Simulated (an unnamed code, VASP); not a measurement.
## MnSn3 in VASP and in the unnamed code

File INCAR:

```
SYSTEM = MnSn3
PREC = Accurate ; ENCUT = 520
EDIFF = 1E-6 ; ISMEAR = 0
SIGMA = 0.1 ; LREAL = .FALSE.
LASPH = .TRUE. ; NELM = 150
ALGO = Fast ; ISIF = 2
LWAVE = .FALSE. ; LCHARG = .FALSE.
ISPIN = 2 ; MAGMOM = 0 0 0 4
LORBIT = 11 ; LMAXMIX = 4
GGA = PE ; NBANDS = 40
```

KPOINTS

```
Automatic mesh
0
G
  10 10 10
  0 0 0
```

The input POSCAR:

```
MnSn3
1.0
    0.0000000000      3.6188635736      3.6188635736
    3.6188635736      0.0000000000      3.6188635736
    3.6188635736      3.6188635736      0.0000000000
Sn Mn
3 1
Direct
    0.2500000000      0.2500000000      0.2500000000
    0.7500000000      0.7500000000      0.7500000000
    0.5000000000      0.5000000000      0.5000000000
    0.0000000000      0.0000000000      0.0000000000
```

Input for the unnamed code:

```yaml
crystal:
  lattice:
    - [0.0, 3.6188635736, 3.6188635736]
    - [3.6188635736, 0.0, 3.6188635736]
    - [3.6188635736, 3.6188635736, 0.0]
  atoms:
    - { symbol: Sn, position: [0.25, 0.25, 0.25] }
    - { symbol: Sn, position: [0.75, 0.75, 0.75] }
    - { symbol: Sn, position: [0.5, 0.5, 0.5] }
    - { symbol: Mn, position: [0.0, 0.0, 0.0], spin: 4.0 }
basis:
  ecutwfc: 420
kpoints:
  mp_grid: { grid: [10, 10, 10] }
hamiltonian:
  xc: pbe
scf:
  occupations: { method: gaussian, width: 0.1 }
  lower_state_search: "off"
output:
  forces: true
  stress: true
  eigenvalues: true
  populations: true
  write_density: true
  write_potential: true
  elf: true
  volumetric_format: npy
magnetization:
  spin_polarized: true
```

Alike in both runs: task single point; functional PBE; k mesh 10 × 10 × 10; occupations gaussian, width 0.1 eV; collinear spin.

```csv
,VASP,unnamed code
version,VASP 6.6.1,unnamed code
potentials or method,"VASP PAW PBE potentials, release 64 (Sn_d, Mn_pv)","scalar-relativistic, plane waves, PAW"
plane-wave cutoff (eV),520,420
valence electrons in the cell,55,57
```

```csv
,VASP,unnamed code,unnamed code less VASP
gap on the k mesh at the Fermi level (eV),none,none,-
pressure (GPa),2.1,2.2,+0.04
net moment per atom (μB),0.96,0.96,+0.001
size of the moment on the site where the two differ most (μB),3.87,4.02,+0.154
```

Site moments also hang on the region over which each program counts them. A gap of «none» marks a metal or a gap that the smearing closes. VASP's potentials hold 55 valence electrons a cell and the unnamed code's 57, so a difference there can come from the potentials and not from the codes.

Run times:

- unnamed code: 49 s of wall time on 1 thread of an Intel Xeon at 2.5 GHz (Skylake/Cascade Lake), started by `dft run input.yaml --threads 1 --pin off --max-ram 2560MiB --backend cpu --events-out ev --progress --plain --runs-dir out`.

Each run was timed once on a shared host, so it is rough. A time includes anything else that the run computed. The unnamed code was a development build. These times show the scale of the cost.
